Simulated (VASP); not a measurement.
Wanted: the native input for a VASP 6.6.1 run.

```yaml
Task: G0W0 quasiparticle levels
Functional: PBE
Potentials_or_basis: VASP PAW PBE potentials, release 64 (Cs_sv_GW, Cl_GW)
Cutoff: 500 eV
k_mesh: 4 × 4 × 4
Occupations: gaussian, width 0.01 eV
Spin: no spin polarisation
Dipole_correction: no
GW_scheme: G0W0
GW_iterations: 1
Cutoff_of_the_response_function: 100
Frequency_points: 48
Empty_bands: 270
Further_INCAR_settings: ALGO = EVGW0; EDIFF = 1e-08; NBANDS = 278
```

The system is CsCl.

```
Cs Cl
1.0
     0.00000    3.90564    3.90564
     3.90564    0.00000    3.90564
     3.90564    3.90564    0.00000
Cs Cl
1 1
Cartesian
  0.0000 0.0000 0.0000
  1.9528 1.9528 1.9528
```

These files were run (other wordings do the same):

POSCAR

```
CsCl
1.0
    0.0000000000      3.9056403019      3.9056403019
    3.9056403019      0.0000000000      3.9056403019
    3.9056403019      3.9056403019      0.0000000000
Cs Cl
1 1
Direct
    0.0000000000      0.0000000000      0.0000000000
    0.2500000000      0.2500000000      0.2500000000
```

INCAR.step1

```
SYSTEM = CsCl
  ALGO = Normal
  EDIFF = 1E-8
  ENCUT = 500
  GGA = PE
  ISMEAR = 0
  LASPH = .TRUE.
  LCHARG = .FALSE.
  LREAL = .FALSE.
  LWAVE = .TRUE.
  NELM = 80
  PREC = Accurate
  SIGMA = 0.01
```

INCAR.step2

```
SYSTEM = CsCl
  ALGO = Exact
  EDIFF = 1E-8
  ENCUT = 500
  GGA = PE
  ISMEAR = 0
  ISTART = 1
  LASPH = .TRUE.
  LCHARG = .FALSE.
  LOPTICS = .TRUE.
  LREAL = .FALSE.
  LWAVE = .TRUE.
  NBANDS = 278
  NELM = 1
  PREC = Accurate
  SIGMA = 0.01
```

INCAR.step3

```
SYSTEM = CsCl
  ALGO = EVGW0
  EDIFF = 1E-8
  ENCUT = 500
  ENCUTGW = 100.0
  GGA = PE
  ISMEAR = 0
  ISTART = 1
  LASPH = .TRUE.
  LCHARG = .FALSE.
  LREAL = .FALSE.
  LWAVE = .FALSE.
  NBANDS = 278
  NBANDSGW = 16
  NELMGW = 1
  NOMEGA = 48
  PREC = Accurate
  PRECFOCK = Fast
  SIGMA = 0.01
```

KPOINTS

```
k-points
0
G
  4 4 4
  0 0 0
```

Potentials or basis: VASP PAW PBE potentials, release 64 (Cs_sv_GW, Cl_GW).

Run with:

```bash
$ cat potpaw_PBE.64/Cs_sv_GW/POTCAR potpaw_PBE.64/Cl_GW/POTCAR > POTCAR
$ cp INCAR.step1 INCAR
$ mpirun -np 1 vasp_std > vasp.out
$ cp INCAR.step2 INCAR
$ mpirun -np 1 vasp_std > vasp.out
$ cp INCAR.step3 INCAR
$ mpirun -np 1 vasp_std > vasp.out
```

Results of the run:

| Property | Result |
| --- | --- |
| Quasiparticle gap | 7.01 eV |
| Least direct quasiparticle gap | 7.26 eV |
| Band gap of the starting levels on the mesh | 4.33 eV |
| Least direct gap of the starting levels on the mesh | 4.56 eV |

Caveat: bands, screening cutoff and mesh are small and nothing is extrapolated, so the quasiparticle values aren't converged; spin-orbit coupling is left out, which moves the levels of the heavy elements.

Wall time 29 min on 1 thread of Intel Xeon 8259CL, on a shared host, peak memory 2 GiB.
